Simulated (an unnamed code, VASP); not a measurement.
**Ir in VASP and in the unnamed code**

File INCAR:

```
SYSTEM = Ir
PREC = Accurate
ENCUT = 520
EDIFF = 1E-7
ISMEAR = 0
SIGMA = 0.15
LREAL = .False.
LASPH = .True.
NELM = 60
ALGO = Fast
ISIF = 2
LWAVE = .False.
LCHARG = .False.
GGA = PS
NBANDS = 16
```

KPOINTS

```
regular mesh
0
Gamma
  18 18 12
  0 0 0
```

The input POSCAR:

```
Ir
1.0
    2.7513778946     -0.2063533421      0.0000000000
   -1.5543961837      2.4859398232      0.0000000000
    0.0000000000      0.0000000000      4.4622900000
Ir
2
Direct
    0.6666666667      0.3333333333      0.7500000000
    0.3333333333      0.6666666667      0.2500000000
```

Input for the unnamed code:

```yaml
crystal:
  lattice:
    - [2.7513778946, -0.2063533421, 0.0]
    - [-1.5543961837, 2.4859398232, 0.0]
    - [0.0, 0.0, 4.46229]
  atoms:
    - { symbol: Ir, position: [0.6666666667, 0.3333333333, 0.75] }
    - { symbol: Ir, position: [0.3333333333, 0.6666666667, 0.25] }
basis:
  ecutwfc: 420
kpoints:
  mp_grid: { grid: [18, 18, 12] }
hamiltonian:
  xc: pbesol
scf:
  occupations: { method: gaussian, width: 0.15 }
output:
  forces: true
  stress: true
  eigenvalues: true
```

Change from the starting cell: strain -0.1500 x Voigt [0, 0, 0, 0, 0, 1], atoms carried along.

Alike in both runs: task single point; functional PBEsol; k mesh 18 × 18 × 12; occupations gaussian, width 0.15 eV; no spin polarisation.

|  | VASP | unnamed code |
| --- | --- | --- |
| version | VASP 6.6.1 | unnamed code |
| potentials or method | VASP PAW PBE potentials, release 64 (Ir) | scalar-relativistic, plane waves, PAW |
| plane-wave cutoff (eV) | 520 | 420 |
| valence electrons in the cell | 18 | 34 |

```csv
,VASP,unnamed code,unnamed code less VASP
gap on the k mesh at the Fermi level (eV),none,none,-
pressure (GPa),-3.5,-4.3,-0.82
"traceless stress, the component that is largest in VASP (GPa)",26.58,26.53,-0.054
rms of the force components (eV/Å),0.153,0.146,-0.0064
```

VASP's potentials were made for PBE, not for PBEsol. Atom by atom the forces differ by 0.006 eV/Å (rms over components). A gap of «none» marks a metal or a gap that the smearing closes. VASP's potentials hold 18 valence electrons a cell and the unnamed code's 34, so a difference there can come from the potentials and not from the codes.

Spin-orbit coupling is off throughout.

Cost of the runs:

- unnamed code: 32 s of wall time on 1 thread of an Arm Neoverse V1, started by `dft run input.yaml --threads 1 --pin off --max-ram 2560MiB --backend cpu --events-out ev --progress --plain --runs-dir out`.

Each time is that of a single run on a host shared with other jobs, which can slow it. A run may also have computed things that aren't shown. The unnamed code was a development build.
